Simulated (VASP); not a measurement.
# Sr in VASP: a series of runs, part 2 of 2

VASP 6.6.1.

## (4) Single point, PBE (z stretched by -3 % at fixed volume)

Input file INCAR:

```
PREC     = Accurate       # precision mode
ENCUT    = 520            # plane-wave cutoff, eV
EDIFF    = 1E-6           # SCF threshold, eV
ISMEAR   = -1             # smearing method
SIGMA    = 0.05           # smearing width, eV
LREAL    = F              # projectors in reciprocal space
LASPH    = T              # aspherical terms in the spheres
NELM     = 80             # most SCF steps
ALGO     = Normal         # electronic algorithm
ISIF     = 2              # what is computed and relaxed
LWAVE    = F              # write WAVECAR
LCHARG   = T              # write CHGCAR
GGA      = PE             # functional
LELF     = T              # ELF
LVHAR    = T            
NBANDS   = 11             # bands
```

Input file KPOINTS:

```
regular mesh
0
Gamma
  13 13 13
```

Input file POSCAR:

```
Sr
1.0
    3.9086584584      0.0000000000      0.0000000000
    0.0000000000      3.9086584584      0.0000000000
    0.0000000000      0.0000000000      3.7340946713
Sr
1
Direct
    0.0000000000      0.0000000000      0.0000000000
```

Potentials or basis: VASP PAW PBE potentials, release 64 (Sr_sv).

Run with:

```bash
$ cat potpaw_PBE.64/Sr_sv/POTCAR > POTCAR
$ mpirun -np 1 vasp_std > vasp.out
```

OUTCAR:

```text
PREC = Accurate
   ENCUT = 520
   EDIFF = 1E-6
   ISMEAR = -1
   LREAL = F
   LASPH = T
   NELM = 80
   ISIF = 2
   GGA = PE

 ion  position               nearest neighbor table
   1  0.000  0.000  0.000-

  LATTYP: Found a simple tetragonal cell.
 ALAT       =     3.9086584584
 C/A-ratio  =     0.9553392068

  Lattice vectors:

 A1 = (   3.9086584584,   0.0000000000,   0.0000000000)
 A2 = (   0.0000000000,   3.9086584584,   0.0000000000)
 A3 = (   0.0000000000,   0.0000000000,   3.7340946713)

Analysis of symmetry for initial positions (statically):
=====================================================================
 Subroutine PRICEL returns:
 Original cell was already a primitive cell.

 Routine SETGRP: Setting up the symmetry group for a
 simple tetragonal supercell.

 Subroutine GETGRP returns: Found 16 space group operations
 (whereof 16 operations were pure point group operations)
 out of a pool of 16 trial point group operations.

The static configuration has the point symmetry D_4h.

Analysis of symmetry for dynamics (positions and initial velocities):
[... 156 lines left out ...]

 E-fermi :   1.3012     XC(G=0):  -7.2230

 val. band max:        1.2999048477   @ k =   0.3846   0.3846   0.3077
 cond. band min:       1.3087857773   @ k =   0.4615   0.3077   0.3077
 fundamental gap:      0.0088809296
 Fermi energy:         1.3012157690

 k-point     1 :       0.0000    0.0000    0.0000
  band No.  band energies     occupation
      1     -35.5257      2.00000
      2     -17.3906      2.00000
      3     -17.3906      2.00000
      4     -17.3455      2.00000
      5      -2.0839      2.00000
      6       2.0258      0.00000
      7       2.0267      0.00000
      8       6.0870      0.00000
      9       6.3208      0.00000
     10       6.3208      0.00000
     11       8.3945      0.00000
[... 309 lines left out ...]
 k-point    24 :       0.3846    0.3077    0.0000
  band No.  band energies     occupation
      1     -35.5029      2.00000
      2     -17.5832      2.00000
      3     -17.5320      2.00000
      4     -17.3155      2.00000
      5       0.3913      2.00000
      6       1.6432      0.00214
      7       3.0431      0.00000
      8       3.5916      0.00000
      9       5.0764      0.00000
     10       5.4093      0.00000
     11       7.3167      0.00000

 [... further k-points ...]
[... 5 lines left out ...]
  --------------------------------------------------------------------------------------
  -------------------------------------------------------------------------------------
  Total       -0.1828378     -0.1828378      0.4138530      0.0000000      0.0000000      0.0000000
  in kB       -5.1349451     -5.1349451     11.6229374      0.0000000      0.0000000      0.0000000
  external PRESSURE =       0.4510157 kB  Pullay stress =       0.0000000 kB

 VOLUME and BASIS-vectors are now :
 -----------------------------------------------------------------------------
  energy-cutoff  :      520.00
  volume of cell :       57.05
      direct lattice vectors                 reciprocal lattice vectors
     3.908658458  0.000000000  0.000000000     0.255842257  0.000000000  0.000000000
     0.000000000  3.908658458  0.000000000     0.000000000  0.255842257  0.000000000
     0.000000000  0.000000000  3.734094671     0.000000000  0.000000000  0.267802530

 POSITION                                       TOTAL-FORCE (eV/Angst)
 -----------------------------------------------------------------------------------
      0.00000      0.00000      0.00000         0.000000      0.000000      0.000000
 -----------------------------------------------------------------------------------
    total drift:                                0.000000      0.000000     -0.000000

  FREE ENERGIE OF THE ION-ELECTRON SYSTEM (eV)
  ---------------------------------------------------
  free  energy   TOTEN  =        -1.2457398058 eV

  energy  without entropy=       -1.2351959128  energy(sigma->0) =       -1.24046786
```

OSZICAR:

```text
N       E                     dE             d eps       ncg     rms          rms(c)
DAV:   1     0.379558064463E+02    0.37956E+02   -0.47880E+03  4312   0.784E+02
DAV:   2     0.597850639325E+00   -0.37358E+02   -0.36671E+02  5045   0.152E+02
DAV:   3    -0.116089391979E+01   -0.17587E+01   -0.17455E+01  6471   0.248E+01
DAV:   4    -0.124618949534E+01   -0.85296E-01   -0.85008E-01  5629   0.479E+00
DAV:   5    -0.124786099006E+01   -0.16715E-02   -0.16714E-02  6339   0.577E-01    0.113E+01
DAV:   6    -0.124725519953E+01    0.60579E-03   -0.73566E-03  5512   0.933E-01    0.637E+00
DAV:   7    -0.124573331235E+01    0.15219E-02   -0.15056E-02  5179   0.125E+00    0.273E-01
DAV:   8    -0.124570423986E+01    0.29072E-04   -0.14872E-03  6247   0.230E-01    0.870E-02
DAV:   9    -0.124573442650E+01   -0.30187E-04   -0.49424E-05  5446   0.527E-02    0.288E-02
DAV:  10    -0.124573985344E+01   -0.54269E-05   -0.10297E-05  6168   0.228E-02    0.403E-03
DAV:  11    -0.124573980583E+01    0.47604E-07   -0.26227E-07  3086   0.355E-03
   1 F= -.12457398E+01 E0= -.12404679E+01  d E =-.105439E-01
```

stdout:

```text
POSCAR found type information on POSCAR Sr
 POSCAR found :  1 types and       1 ions
 scaLAPACK will be used
 LDA part: xc-table for (Slater+PW92), standard interpolation
 POSCAR, INCAR and KPOINTS ok, starting setup
 FFT: planning ... GRIDC
 FFT: planning ... GRID_SOFT
 FFT: planning ... GRID
 WAVECAR not read
 entering main loop
```

It took 33 s on 1 thread of Intel Xeon 6975P-C (Granite Rapids), shared host; peak memory 0.25 GiB.

Results:

```yaml
Free_energy: -1.2457 eV
Pressure: 0.0 GPa
Band_gap_on_the_k_mesh: zero (band 5 reaches 1.76 eV, above the bottom of band 6 at 1.16 eV)
```

Stress tensor (GPa, compression positive):
```
-0.51  0.00  0.00
 0.00 -0.51  0.00
 0.00  0.00  1.16
```

## (5) Overview

```csv
task,cell,cutoff (eV),gap on the mesh (eV),pressure (GPa)
single point,"a = 3.850 Å, 1 atom",520,none,0.0
relaxation of cell and atoms,"relaxed from a = 3.220 Å, 1 atom",600,none,0.0
single point,"a = 3.909, b = 3.909, c = 3.734 Å, 1 atom",520,none,0.0
```

Alike in all rows: level PBE; potentials or basis VASP PAW PBE potentials, release 64 (Sr_sv); no spin polarisation; k mesh 13 × 13 × 13; smearing fermi-dirac 0.05 eV.

Total energies depend on the potentials used, so only differences within one code and one set of settings carry meaning.
